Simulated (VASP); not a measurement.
InP, 2 atoms in the cell. The structure is tetragonal, space group I-4m2 (No. 119). Conventional cell: a = 4.177 Å, b = 4.177 Å, c = 5.612 Å, α = 90.00°, β = 90.00°, γ = 90.00°. Within 3.3 Å of In (site symmetry -4m2) lie 4 P at 2.52 Å. P (site symmetry -4m2) has 4 In at 2.52 Å within 3.3 Å.  This cell differs from its parent crystal: uniaxial x strain -5.0%.

```yaml
Program: VASP 6.6.1
Task: single point
Functional: HSE06
Potentials_or_basis: VASP PAW PBE potentials, release 64 (In_d, P)
Cutoff: 520 eV
k_mesh: 6 × 6 × 6
Occupations: gaussian, width 0.01 eV
Spin: no spin polarisation
Dipole_correction: no
Grid_for_exact_exchange_PRECFOCK: Normal
Further_INCAR_settings: ALGO = Normal; EDIFF = 1e-06; NBANDS = 16
Share_of_exact_exchange: 0.25
Screening_parameter: 0.2079 1/Å
```

Potentials or basis: VASP PAW PBE potentials, release 64 (In_d, P).

Launch:

```sh
$ cat potpaw_PBE.64/In_d/POTCAR potpaw_PBE.64/P/POTCAR > POTCAR
$ cp INCAR.step1 INCAR
$ mpirun -np 4 vasp_std > vasp.out
$ cp INCAR.step2 INCAR
$ mpirun -np 4 vasp_std > vasp.out
```

Hardware: 4 MPI ranks on Oxide Virtual Turin-like Processor, with other jobs on the host.

**Question.** Estimate the wall time of this run.

**Answer.** Wall time 29 min on 4 MPI ranks on Oxide Virtual Turin-like Processor (shared host), peak memory 0.27 GiB a rank. Counts: k points 30.
